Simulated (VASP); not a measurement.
**NbN: single point with PBE**

Crystal: NbN.

```
Nb N
1.0
     0.00000    2.19450    2.19450
     2.19450    0.00000    2.19450
     2.19450    2.19450    0.00000
Nb N
1 1
Direct
  0.50000 0.50000 0.50000
  0.00000 0.00000 0.00000
```

```yaml
Program: VASP 6.6.1
Task: single point
Functional: PBE
Potentials_or_basis: VASP PAW PBE potentials, release 64 (Nb_sv, N)
Cutoff: 600 eV
k_mesh: 14 × 14 × 14
Occupations: gaussian, width 0.05 eV
Spin: collinear spin
Starting_moments: "[0.05, 0.0] μB"
```

```json
{
  "Pressure": "6.4 GPa",
  "Band gap on the k mesh": "zero (filled and empty bands overlap)",
  "Net moment": "0.00 μB per cell",
  "Valence electrons inside the program's atomic spheres": "Nb 10.65; N 3.75"
}
```

Levels at points of the mesh, in eV from the Fermi level:
Spin up:
```tsv
k point	band 7	band 8	band 9	band 10	band 11	band 12
(0.00, 0.00, 0.00)	-3.30	-3.30	-1.97	-1.97	-1.97	-0.10
(0.50, 0.00, 0.00)	-7.04	-7.04	1.53	1.53	2.04	4.58
(0.50, 0.50, 0.00)	-5.03	-3.97	-3.97	1.65	2.86	2.86
```
Spin down:
```
           k point  band 5  band 6  band 7  band 8  band 9  band 10  band 11  band 12  band 13  band 14
(0.00, 0.00, 0.00)  -17.60   -3.30   -3.30   -3.30   -1.97    -1.97    -1.97    -0.10    -0.10     3.29
(0.50, 0.00, 0.00)  -15.04   -9.12   -7.04   -7.04    1.53     1.53     2.04     4.58     6.87     6.87
(0.50, 0.50, 0.00)  -16.90   -5.70   -5.03   -3.97   -3.97     1.65     2.86     2.86     4.12     9.53
```

Run time: 120 s on 1 thread of Intel Xeon 8259CL, on a shared host, peak memory 0.23 GiB.

Caveat: the cell stands under pressure.
